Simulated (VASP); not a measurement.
# Ni (Im-3m) in VASP: settings compared

Ni is run at these levels: PBE, LDA; tasks: single point.

Program: VASP 6.6.1. These are calculated values, not measurements. Logs are shortened: lines on timing, memory, paths and dates and some standing lists are left out, and cuts for length are marked.

**1. The cell of the first run**

The structure is cubic, space group Im-3m (No. 229). Conventional cell: a = 2.822 Å, b = 2.822 Å, c = 2.822 Å, α = 90.00°, β = 90.00°, γ = 90.00°. Ni (site symmetry m-3m) has 14 Ni at 2.44 to 2.82 Å within 3.2 Å.

**2. Single point, PBE, collinear spin, ferromagnetic start (volume scaled by 1.06)**

INCAR

```
  ALGO = Normal
  EDIFF = 1E-6
  ENCUT = 520
  GGA = PE
  ISIF = 2
  ISMEAR = -1
  ISPIN = 2
  LASPH = True
  LCHARG = True
  LELF = True
  LMAXMIX = 4
  LORBIT = 11
  LREAL = False
  LVHAR = True
  LWAVE = False
  MAGMOM = 1
  NBANDS = 15
  NELM = 150
  PREC = Accurate
  SIGMA = 0.05
```

KPOINTS

```
k-points
0
Gamma
  13 13 13
```

POSCAR

```
Ni
1.0
   -1.4108540358      1.4108540358      1.4108540358
    1.4108540358     -1.4108540358      1.4108540358
    1.4108540358      1.4108540358     -1.4108540358
Ni
1
Direct
    0.0000000000      0.0000000000      0.0000000000
```

Potentials or basis: VASP PAW PBE potentials, release 64 (Ni).

On the command line:

```bash
> cat potpaw_PBE.64/Ni/POTCAR > POTCAR
> mpirun -np 1 vasp_std > vasp.out
```

OUTCAR:

```text
EDIFF = 1E-6
   ENCUT = 520
   GGA = PE
   ISIF = 2
   ISMEAR = -1
   ISPIN = 2
   LASPH = True
   LORBIT = 11
   LREAL = False
   NELM = 150
   PREC = Accurate

 ion  position               nearest neighbor table
   1  0.000  0.000  0.000-

  LATTYP: Found a body centered cubic cell.
 ALAT       =     2.8217080716

  Lattice vectors:

 A1 = (  -1.4108540358,   1.4108540358,   1.4108540358)
 A2 = (   1.4108540358,  -1.4108540358,   1.4108540358)
 A3 = (   1.4108540358,   1.4108540358,  -1.4108540358)

Analysis of symmetry for initial positions (statically):
=====================================================================
 Subroutine PRICEL returns:
 Original cell was already a primitive cell.

 Routine SETGRP: Setting up the symmetry group for a
 body centered cubic supercell.

 Subroutine GETGRP returns: Found 48 space group operations
 (whereof 48 operations were pure point group operations)
 out of a pool of 48 trial point group operations.

The static configuration has the point symmetry O_h .

Analysis of symmetry for dynamics (positions and initial velocities):
=====================================================================
 Subroutine PRICEL returns:
 Original cell was already a primitive cell.

 Routine SETGRP: Setting up the symmetry group for a
 body centered cubic supercell.

 Subroutine GETGRP returns: Found 48 space group operations
 (whereof 48 operations were pure point group operations)
 out of a pool of 48 trial point group operations.

The dynamic configuration has the point symmetry O_h .

Analysis of structural, dynamic, and magnetic symmetry:
=====================================================================
 Subroutine PRICEL returns:
 Original cell was already a primitive cell.

 Routine SETGRP: Setting up the symmetry group for a
 body centered cubic supercell.

 Subroutine GETGRP returns: Found 48 space group operations
 (whereof 48 operations were pure point group operations)
 out of a pool of 48 trial point group operations.

The overall configuration has the point symmetry O_h .

 Subroutine INISYM returns: Found 48 space group operations
 (whereof 48 operations are pure point group operations),
 and found     1 'primitive' translations

----------------------------------------------------------------------------------------

                                     Primitive cell

  volume of cell :      11.2333

  direct lattice vectors                    reciprocal lattice vectors
    -1.410854036  1.410854036  1.410854036     0.000000000  0.354395272  0.354395272
     1.410854036 -1.410854036  1.410854036     0.354395272  0.000000000  0.354395272
     1.410854036  1.410854036 -1.410854036     0.354395272  0.354395272  0.000000000

[... 118 lines left out ...]
 number of electron      10.0000000 magnetization       1.0000000

 number of electron       9.9999984 magnetization       0.5979046

 Free energy of the ion-electron system (eV)
  ---------------------------------------------------
  ext. energy  EPLUGINS =         0.00000000
  ---------------------------------------------------
  free energy    TOTEN  =        -5.37929558 eV

  energy without entropy =       -5.36451991  energy(sigma->0) =       -5.37190774

 E-fermi :   8.8094     XC(G=0): -13.0627

 val. band max:        8.8027104192   @ k =  -0.3846  -0.3846   0.1538
 cond. band min:       8.8157680484   @ k =  -0.3077   0.3846   0.0769
 fundamental gap:      0.0130576292
 Fermi energy:         8.8093987489

 spin component 1

 k-point     1 :       0.0000    0.0000    0.0000
  band No.  band energies     occupation
      1       0.1366      1.00000
      2       6.5755      1.00000
      3       6.5755      1.00000
      4       6.5755      1.00000
      5       7.9286      1.00000
      6       7.9286      1.00000
      7      34.9334      0.00000
      8      34.9334      0.00000
      9      34.9334      0.00000
     10      39.6154      0.00000
     11      39.6154      0.00000
     12      40.2871      0.00000
     13      40.2871      0.00000
     14      40.2871      0.00000
[... 403 lines left out ...]
      4       7.8082      1.00000
      5       7.9995      1.00000
      6       8.5259      0.99657
      7      21.6207      0.00000
      8      26.2280      0.00000
      9      27.3699      0.00000
     10      36.2578      0.00000
     11      39.4838      0.00000
     12      42.2423      0.00000
     13      44.1984      0.00000
     14      47.5710      0.00000
     15      50.4610      0.00000

 [... further k-points ...]

 spin component 2

 k-point     1 :       0.0000    0.0000    0.0000
  band No.  band energies     occupation
      1       0.1255      1.00000
      2       7.2914      1.00000
      3       7.2914      1.00000
      4       7.2914      1.00000
      5       8.4595      0.99909
      6       8.4595      0.99909
      7      34.8275      0.00000
      8      34.8275      0.00000
      9      34.8275      0.00000
     10      39.5420      0.00000
     11      39.5420      0.00000
     12      40.4853      0.00000
     13      40.4853      0.00000
     14      40.4853      0.00000
[... 403 lines left out ...]
      4       8.3852      0.99979
      5       8.5442      0.99506
      6       9.2461      0.00016
      7      21.7725      0.00000
      8      26.2819      0.00000
      9      27.5044      0.00000
     10      36.2350      0.00000
     11      39.5715      0.00000
     12      42.2585      0.00000
     13      44.2304      0.00000
     14      47.6322      0.00000
     15      50.5689      0.00000

 [... further k-points ...]
[... 5 lines left out ...]
  --------------------------------------------------------------------------------------
  -------------------------------------------------------------------------------------
  Total       -0.2675561     -0.2675561     -0.2675561     -0.0000000      0.0000000     -0.0000000
  in kB      -38.1609494    -38.1609494    -38.1609494     -0.0000000      0.0000000     -0.0000000
  external PRESSURE =     -38.1609494 kB  Pullay stress =       0.0000000 kB

 VOLUME and BASIS-vectors are now :
 -----------------------------------------------------------------------------
  energy-cutoff  :      520.00
  volume of cell :       11.23
      direct lattice vectors                 reciprocal lattice vectors
    -1.410854036  1.410854036  1.410854036     0.000000000  0.354395272  0.354395272
     1.410854036 -1.410854036  1.410854036     0.354395272  0.000000000  0.354395272
     1.410854036  1.410854036 -1.410854036     0.354395272  0.354395272  0.000000000

 POSITION                                       TOTAL-FORCE (eV/Angst)
 -----------------------------------------------------------------------------------
      0.00000      0.00000      0.00000         0.000000     -0.000000      0.000000
 -----------------------------------------------------------------------------------
    total drift:                                0.000000     -0.000000      0.000000

  FREE ENERGIE OF THE ION-ELECTRON SYSTEM (eV)
  ---------------------------------------------------
  free  energy   TOTEN  =        -5.3792955816 eV

  energy  without entropy=       -5.3645199064  energy(sigma->0) =       -5.37190774

 total charge

# of ion       s       p       d       tot
------------------------------------------
    1        0.479   0.461   8.319   9.260

 magnetization (x)

# of ion       s       p       d       tot
------------------------------------------
    1       -0.004  -0.016   0.628   0.608
```

stdout:

```text
POSCAR found type information on POSCAR Ni
 POSCAR found :  1 types and       1 ions
 scaLAPACK will be used
 LDA part: xc-table for (Slater+PW92), standard interpolation
 POSCAR, INCAR and KPOINTS ok, starting setup
 FFT: planning ... GRIDC
 FFT: planning ... GRID_SOFT
 FFT: planning ... GRID
 WAVECAR not read
 entering main loop
```

It took 63 s on 1 thread of AMD EPYC 7R13, shared host; peak memory 0.11 GiB.

Results:

```
Free energy                                           : -5.3793 eV
Pressure                                              : -3.8 GPa
Net moment                                            : 0.60 μB per cell
Site moments                                          : Ni +0.61 μB
Valence electrons inside the program's atomic spheres : Ni 9.26
```

Caveat: the cell differs from its parent crystal (volume scaled by 1.06).

**3. Single point, PBE**

This run uses another cell than the first one, of 10.60 Å³/atom, 0.943 times its volume.

INCAR

```
ALGO = Normal
EDIFF = 1E-6
ENCUT = 520
GGA = PE
ISIF = 2
ISMEAR = -1
LASPH = T
LCHARG = T
LELF = T
LREAL = F
LVHAR = T
LWAVE = F
NBANDS = 11
NELM = 80
PREC = Accurate
SIGMA = 0.05
```

KPOINTS is that of step 2.

POSCAR

```
Ni
1.0
   -1.3837154700      1.3837154700      1.3837154700
    1.3837154700     -1.3837154700      1.3837154700
    1.3837154700      1.3837154700     -1.3837154700
Ni
1
Direct
    0.0000000000      0.0000000000      0.0000000000
```

Potentials or basis: VASP PAW PBE potentials, release 64 (Ni).

On the command line:

```bash
> cat potpaw_PBE.64/Ni/POTCAR > POTCAR
> mpirun -np 1 vasp_std > vasp.out
```

Wall time 5.8 s (1 thread of Intel Xeon Platinum 8559C (Emerald Rapids), shared host); peak memory 0.12 GiB.

The run converged. Its results:

```yaml
Free_energy: -5.3619 eV
Pressure: 5.8 GPa
Band_gap_on_the_k_mesh: zero (band 5 reaches 9.92 eV, above the bottom of band 6 at 8.90 eV)
```

Levels at points of the mesh, in eV from the Fermi level:
```
           k point  band 2  band 3  band 4  band 5  band 6  band 7  band 8  band 9
(0.00, 0.00, 0.00)   -1.98   -1.98   -1.98   -0.60   -0.60   26.73   26.73   26.73
```

Caveat: the run has no spin polarisation. Spin polarisation is off, so any magnetic state and its effect on volume and gap are missing.

**4. Single point, PBE, collinear spin, ferromagnetic start**

This run uses another cell than the first one, of 10.60 Å³/atom, 0.943 times its volume.

INCAR

```
SYSTEM = Ni
ALGO = Fast
EDIFF = 1E-6
ENCUT = 520
GGA = PE
ISIF = 2
ISMEAR = -1
ISPIN = 2
LASPH = .TRUE.
LCHARG = .FALSE.
LMAXMIX = 4
LORBIT = 11
LREAL = .FALSE.
LWAVE = .FALSE.
MAGMOM = 0.83
NBANDS = 15
NELM = 150
PREC = Accurate
SIGMA = 0.05
```

KPOINTS

```
k-points
0
G
  13 13 13
  0 0 0
```

POSCAR is that of step 3.

Potentials or basis: VASP PAW PBE potentials, release 64 (Ni).

On the command line:

```bash
> cat potpaw_PBE.64/Ni/POTCAR > POTCAR
> mpirun -np 1 vasp_std > vasp.out
```

OUTCAR:

```text
SYSTEM = Ni
   EDIFF = 1E-6
   ENCUT = 520
   GGA = PE
   ISIF = 2
   ISMEAR = -1
   ISPIN = 2
   LASPH = .TRUE.
   LORBIT = 11
   LREAL = .FALSE.
   NELM = 150
   PREC = Accurate

 ion  position               nearest neighbor table
   1  0.000  0.000  0.000-

  LATTYP: Found a body centered cubic cell.
 ALAT       =     2.7674309400

  Lattice vectors:

 A1 = (  -1.3837154700,   1.3837154700,   1.3837154700)
 A2 = (   1.3837154700,  -1.3837154700,   1.3837154700)
 A3 = (   1.3837154700,   1.3837154700,  -1.3837154700)

Analysis of symmetry for initial positions (statically):
=====================================================================
 Subroutine PRICEL returns:
 Original cell was already a primitive cell.

 Routine SETGRP: Setting up the symmetry group for a
 body centered cubic supercell.

 Subroutine GETGRP returns: Found 48 space group operations
 (whereof 48 operations were pure point group operations)
 out of a pool of 48 trial point group operations.

[... 622 lines left out ...]
      1       0.5477      1.00000
      2       7.9458      1.00000
      3       7.9458      1.00000
      4       7.9458      1.00000
      5       9.2225      0.99955
      6       9.2225      0.99955
      7      36.2633      0.00000
      8      36.2633      0.00000
      9      36.2633      0.00000
     10      41.3672      0.00000
     11      41.3672      0.00000
     12      42.8669      0.00000
     13      42.8669      0.00000
     14      42.8670      0.00000
[... 403 lines left out ...]
      4       9.1415      0.99991
      5       9.3166      0.99703
      6      10.0704      0.00010
      7      23.1511      0.00000
      8      27.6947      0.00000
      9      29.2039      0.00000
     10      37.8697      0.00000
     11      41.6264      0.00000
     12      44.2652      0.00000
     13      46.2849      0.00000
     14      49.8877      0.00000
     15      52.9253      0.00000

 [... further k-points ...]
[... 5 lines left out ...]
  --------------------------------------------------------------------------------------
  -------------------------------------------------------------------------------------
  Total        0.4972217      0.4972217      0.4972217      0.0000000      0.0000000     -0.0000000
  in kB       75.1727281     75.1727281     75.1727281      0.0000000      0.0000000     -0.0000000
  external PRESSURE =      75.1727281 kB  Pullay stress =       0.0000000 kB

 VOLUME and BASIS-vectors are now :
 -----------------------------------------------------------------------------
  energy-cutoff  :      520.00
  volume of cell :       10.60
      direct lattice vectors                 reciprocal lattice vectors
    -1.383715470  1.383715470  1.383715470     0.000000000  0.361345964  0.361345964
     1.383715470 -1.383715470  1.383715470     0.361345964  0.000000000  0.361345964
     1.383715470  1.383715470 -1.383715470     0.361345964  0.361345964  0.000000000

 POSITION                                       TOTAL-FORCE (eV/Angst)
 -----------------------------------------------------------------------------------
      0.00000      0.00000      0.00000         0.000000      0.000000      0.000000
 -----------------------------------------------------------------------------------
    total drift:                                0.000000      0.000000      0.000000

  FREE ENERGIE OF THE ION-ELECTRON SYSTEM (eV)
  ---------------------------------------------------
  free  energy   TOTEN  =        -5.3729192832 eV

  energy  without entropy=       -5.3585380504  energy(sigma->0) =       -5.36572867

 total charge

# of ion       s       p       d       tot
------------------------------------------
    1        0.503   0.513   8.346   9.362

 magnetization (x)

# of ion       s       p       d       tot
------------------------------------------
    1       -0.003  -0.015   0.600   0.581
```

stdout:

```text
POSCAR found type information on POSCAR Ni
 POSCAR found :  1 types and       1 ions
 scaLAPACK will be used
 LDA part: xc-table for (Slater+PW92), standard interpolation
 POSCAR, INCAR and KPOINTS ok, starting setup
 FFT: planning ... GRIDC
 FFT: planning ... GRID_SOFT
 FFT: planning ... GRID
 WAVECAR not read
 entering main loop
WARNING in EDDRMM: call to ZHEGV failed, returncode =   8  4     12
WARNING in EDDRMM: call to ZHEGV failed, returncode =   6  3     14
WARNING in EDDRMM: call to ZHEGV failed, returncode =   6  3     15
```

Run time: 16 s. Hardware: 1 thread of Intel Xeon Platinum 8559C (Emerald Rapids), shared host; peak memory 0.14 GiB.

What came out:

```
Free energy                                           : -5.3729 eV
Pressure                                              : 7.5 GPa
Net moment                                            : 0.58 μB per cell
Site moments                                          : Ni +0.58 μB
Valence electrons inside the program's atomic spheres : Ni 9.36
```

**5. Single point, LDA, collinear spin, ferromagnetic start (volume scaled by 0.94)**

INCAR

```
PREC = Accurate ; ENCUT = 520
EDIFF = 1E-6 ; ISMEAR = -1
SIGMA = 0.05 ; LREAL = False
LASPH = True ; NELM = 150
ALGO = Normal ; ISIF = 2
LWAVE = False ; LCHARG = False
ISPIN = 2 ; MAGMOM = 1
LORBIT = 11 ; LMAXMIX = 4
GGA = CA ; NBANDS = 15
```

KPOINTS

```
Automatic mesh
0
Gamma
  13 13 13
```

POSCAR

```
Ni
1.0
   -1.3554684528      1.3554684528      1.3554684528
    1.3554684528     -1.3554684528      1.3554684528
    1.3554684528      1.3554684528     -1.3554684528
Ni
1
Direct
    0.0000000000      0.0000000000      0.0000000000
```

Potentials or basis: VASP PAW LDA potentials, release 64 (Ni).

On the command line:

```bash
> cat potpaw_LDA.64/Ni/POTCAR > POTCAR
> mpirun -np 1 vasp_std > vasp.out
```

Wall time 42 s (1 thread of AMD EPYC 7R13 (Zen 3), shared host); peak memory 0.1 GiB.

The run converged. Its results:

- Free energy: -6.4860 eV
- Pressure: 2.2 GPa
- Net moment: 0.14 μB per cell
- Site moments: Ni +0.14 μB
- Valence electrons inside the program's atomic spheres: Ni 9.49

Levels at points of the mesh, in eV from the Fermi level:
Spin up:
```tsv
k point	band 1	band 2	band 3	band 4	band 5	band 6	band 7	band 8	band 9	band 10
(0.00, 0.00, 0.00)	-9.44	-2.26	-2.26	-2.26	-0.68	-0.68	27.45	27.45	27.45	33.01
```
Spin down:
```
           k point  band 3  band 4  band 5  band 6  band 7  band 8
(0.00, 0.00, 0.00)   -2.11   -2.11   -0.57   -0.57   27.45   27.45
```

Caveat: the cell differs from its parent crystal (volume scaled by 0.94).

**6. Summary**

```tsv
level	potentials or basis	spin	cell	gap on the mesh (eV)	pressure (GPa)	moment (μB)
PBE	VASP PAW PBE potentials, release 64 (Ni)	collinear, ferromagnetic start	a = 2.444 Å, angles 109.5°, 1 atom	none	-3.8	0.60
PBE	VASP PAW PBE potentials, release 64 (Ni)	off	a = 2.397 Å, angles 109.5°, 1 atom	none	5.8	-
PBE	VASP PAW PBE potentials, release 64 (Ni)	collinear, ferromagnetic start	a = 2.397 Å, angles 109.5°, 1 atom	none	7.5	0.58
LDA	VASP PAW LDA potentials, release 64 (Ni)	collinear, ferromagnetic start	a = 2.348 Å, angles 109.5°, 1 atom	none	2.2	0.14
```

Alike in all rows: task single point; k mesh 13 × 13 × 13; cutoff (eV) 520; smearing fermi-dirac 0.05 eV.

Total energies depend on the potentials used, so only differences within one code and one set of settings carry meaning.
